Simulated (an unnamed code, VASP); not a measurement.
# Two plane-wave programs on Ir

File INCAR:

```
PREC     = Accurate       # precision mode
ENCUT    = 520            # plane-wave cutoff, eV
EDIFF    = 1E-6           # SCF threshold, eV
ISMEAR   = 0              # smearing method
SIGMA    = 0.2            # smearing width, eV
LREAL    = False          # projectors in reciprocal space
LASPH    = True           # aspherical terms in the spheres
NELM     = 100            # most SCF steps
ALGO     = Normal         # electronic algorithm
ISIF     = 2              # what is computed and relaxed
LWAVE    = False          # write WAVECAR
LCHARG   = False          # write CHGCAR
GGA      = PE             # functional
NBANDS   = 26             # bands
```

Contents of KPOINTS:

```
Automatic mesh
0
Gamma
  8 4 4
```

File POSCAR:

```
Ir
1.0
    0.0000000000      0.0000000000      2.5717412475
    5.1402264780      0.0000000000      0.0000000000
    0.0000000000      5.1402264780      0.0000000000
Ir
4
Direct
    0.0000000000      0.2500000000      0.2500000000
    0.0000000000      0.2500000000      0.7500000000
    0.0000000000      0.7500000000      0.2500000000
    0.0000000000      0.7500000000      0.7500000000
```

Input for the unnamed code:

```yaml
crystal:
  lattice:
    - [0.0, 0.0, 2.5717412475]
    - [5.140226478, 0.0, 0.0]
    - [0.0, 5.140226478, 0.0]
  atoms:
    - { symbol: Ir, position: [0.0, 0.25, 0.25] }
    - { symbol: Ir, position: [0.0, 0.25, 0.75] }
    - { symbol: Ir, position: [0.0, 0.75, 0.25] }
    - { symbol: Ir, position: [0.0, 0.75, 0.75] }
basis:
  ecutwfc: 420
kpoints:
  mp_grid: { grid: [8, 4, 4] }
hamiltonian:
  xc: pbe
scf:
  occupations: { method: gaussian, width: 0.2 }
  lower_state_search: "off"
output:
  forces: true
  stress: true
  eigenvalues: true
```

Alike in both runs: task single point; functional PBE; k mesh 8 × 4 × 4; occupations gaussian, width 0.2 eV; no spin polarisation.

|  | VASP | unnamed code |
| --- | --- | --- |
| version | VASP 6.6.1 | unnamed code |
| potentials or method | VASP PAW PBE potentials, release 64 (Ir) | scalar-relativistic, plane waves, PAW |
| plane-wave cutoff (eV) | 520 | 420 |
| valence electrons in the cell | 36 | 68 |

|  | VASP | unnamed code | unnamed code less VASP |
| --- | --- | --- | --- |
| gap on the k mesh at the Fermi level (eV) | none | none | - |
| pressure (GPa) | -0.6 | -0.8 | -0.19 |
| traceless stress, the component that is largest in VASP (GPa) | -0.13 | -0.12 | +0.002 |

A gap of «none» marks a metal or a gap that the smearing closes. The functional is the same, so the differences come from potentials, cutoffs and numerics. VASP's potentials hold 36 valence electrons a cell and the unnamed code's 68, so a difference there can come from the potentials and not from the codes.

Neither program's run includes spin-orbit coupling.

How long it took:

|  | unnamed code | VASP |
| --- | --- | --- |
| wall time | 6.8 s | not given |
| run on | 1 thread | 1 core |
| processor | Intel Xeon at 2.5 GHz (Skylake/Cascade Lake) | Intel Xeon 6975P-C (Granite Rapids) |
| launch command | `dft run input.yaml --threads 1 --pin off --max-ram 2560MiB --backend cpu --events-out ev --progress --plain --runs-dir out` | `mpirun -np 1 vasp_std > vasp.out` |

Each run was timed once on a host shared with other jobs, which can slow it. A time includes anything else that the run computed. The unnamed code was a development build.
